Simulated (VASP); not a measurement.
# TiNi: single point with r2SCAN

Crystal: TiNi.

```xyz
2
Lattice="2.9492 0.0000 0.0000 0.0000 2.9492 0.0000 0.0000 0.0000 2.9492" Properties=species:S:1:pos:R:3 pbc="T T T"
Ni    0.0000    0.0000    0.0000
Ti    1.4746    1.4746    1.4746
```

```yaml
Program: VASP 6.6.1
Task: single point
Functional: r2SCAN
Potentials_or_basis: VASP PAW PBE potentials, release 64 (Ni, Ti_sv)
Cutoff: 660 eV
k_mesh: 9 × 9 × 9
Occupations: methfessel-paxton, width 0.0537 eV
Spin: no spin polarisation
Dipole_correction: no
Further_INCAR_settings: ALGO = Normal; EDIFF = 1e-06; NBANDS = 18
```

* Pressure: 7.7 GPa
* Band gap on the k mesh: zero (bands 11 and 12 overlap by 1.80 eV)

Levels at points of the mesh, in eV from the Fermi level:
```tsv
k point	band 8	band 9	band 10	band 11	band 12	band 13	band 14	band 15
(0.00, 0.00, 0.00)	-2.25	-2.25	-2.25	0.52	0.52	2.82	2.82	2.82
```

Wall time 100 s on 1 thread of Intel Xeon 8481C, on a shared host, peak memory 0.18 GiB.

Caveat: the cell stands under pressure; the PAW data sets were made with another functional, which shifts forces and pressure a little. Spin polarisation is off, so any magnetic state and its effect on volume and gap are missing.
